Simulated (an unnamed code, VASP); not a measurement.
**One calculation of CdF2, two programs**

File POSCAR:

```
CdF2
1.0
    0.0000000000      2.6941776783      2.6941776783
    2.7615321202      0.0000000000      2.6941776783
    2.7615321202      2.6941776783      0.0000000000
Cd F
1 2
Direct
    0.0000000000      0.0000000000      0.0000000000
    0.2500000000      0.2500000000      0.2500000000
    0.7500000000      0.7500000000      0.7500000000
```

Contents of INCAR.step1:

```
SYSTEM = CdF2
ALGO     = Normal         ! electronic algorithm
EDIFF    = 1E-4           ! SCF threshold, eV
ENCUT    = 520            ! plane-wave cutoff, eV
GGA      = PE             ! functional
ISMEAR   = 0              ! smearing method
LASPH    = .True.         ! aspherical terms in the spheres
LCHARG   = .False.        ! write CHGCAR
LREAL    = .False.        ! projectors in reciprocal space
LWAVE    = .True.         ! write WAVECAR
NBANDS   = 20             ! bands
NELM     = 60             ! most SCF steps
PREC     = Accurate       ! precision mode
SIGMA    = 0.01           ! smearing width, eV
```

The input INCAR.step2:

```
SYSTEM = CdF2
ALGO     = Normal         ! electronic algorithm
EDIFF    = 1E-6           ! SCF threshold, eV
ENCUT    = 520            ! plane-wave cutoff, eV
ISIF     = 2              ! what is computed and relaxed
ISMEAR   = 0              ! smearing method
ISTART   = 1            
LASPH    = .True.         ! aspherical terms in the spheres
LCHARG   = .False.        ! write CHGCAR
LMIXTAU  = .True.       
LREAL    = .False.        ! projectors in reciprocal space
LWAVE    = .False.        ! write WAVECAR
METAGGA  = R2SCAN         ! meta-GGA
NBANDS   = 20             ! bands
NELM     = 60             ! most SCF steps
PREC     = Accurate       ! precision mode
SIGMA    = 0.01           ! smearing width, eV
```

The input KPOINTS:

```
k-points
0
Gamma
  8 8 8
  0 0 0
```

Input for the unnamed code:

```yaml
crystal:
  lattice:
    - [0.0, 2.6941776783, 2.6941776783]
    - [2.7615321202, 0.0, 2.6941776783]
    - [2.7615321202, 2.6941776783, 0.0]
  atoms:
    - { symbol: Cd, position: [0.0, 0.0, 0.0] }
    - { symbol: F, position: [0.25, 0.25, 0.25] }
    - { symbol: F, position: [0.75, 0.75, 0.75] }
kpoints:
  mp_grid: { grid: [8, 8, 8] }
  band_path:
    path:
      - [0.0, 0.0, 0.0]
      - [0.5, 0.0, 0.5]
      - [0.625, 0.25, 0.625]
      - [0.375, 0.375, 0.75]
      - [0.5, 0.5, 0.5]
      - [0.5, 0.25, 0.75]
    npoints: 1
hamiltonian:
  xc: r2scan
scf:
  occupations: { method: fixed }
  n_extra_bands: 4
output:
  forces: true
  stress: true
  eigenvalues: true
```

Change from the starting cell: uniaxial_x strain +2.5%.

Alike in both runs: task single point; functional r2SCAN; k mesh 8 × 8 × 8; no spin polarisation.

|  | VASP | unnamed code |
| --- | --- | --- |
| version | VASP 6.6.1 | unnamed code |
| potentials or method | VASP PAW PBE potentials, release 64 (Cd, F) | plane waves, PAW |
| plane-wave cutoff (eV) | 520 | 500 |
| occupations | gaussian, width 0.01 eV | fixed |
| valence electrons in the cell | 26 | 34 |

VASP gave:

| Property | Result |
| --- | --- |
| gap on the k mesh at the Fermi level (eV) | 3.63 |
| pressure (GPa) | -1.8 |
| traceless stress, the component that is largest in VASP (GPa) | -1.85 |

Q: Estimate the unnamed code's values.

A: gap on the k mesh at the Fermi level (eV): 3.67; pressure (GPa): -2.6; traceless stress, the component that is largest in VASP (GPa): -1.88.

VASP's potentials were made for PBE, not for r2SCAN. VASP's potentials hold 26 valence electrons a cell and the unnamed code's 34, so a difference there can come from the potentials and not from the codes.

How long it took:

- unnamed code: 4.1 s of wall time on 2 threads of an Arm Neoverse V1, started by `dft run input.yaml --threads 2 --pin off --max-ram 2211MiB --backend cpu --events-out ev --progress --plain --runs-dir out`.

Each run was timed once on a host shared with other jobs, which can slow it. A run may also have computed things that aren't shown. The unnamed code was a development build.
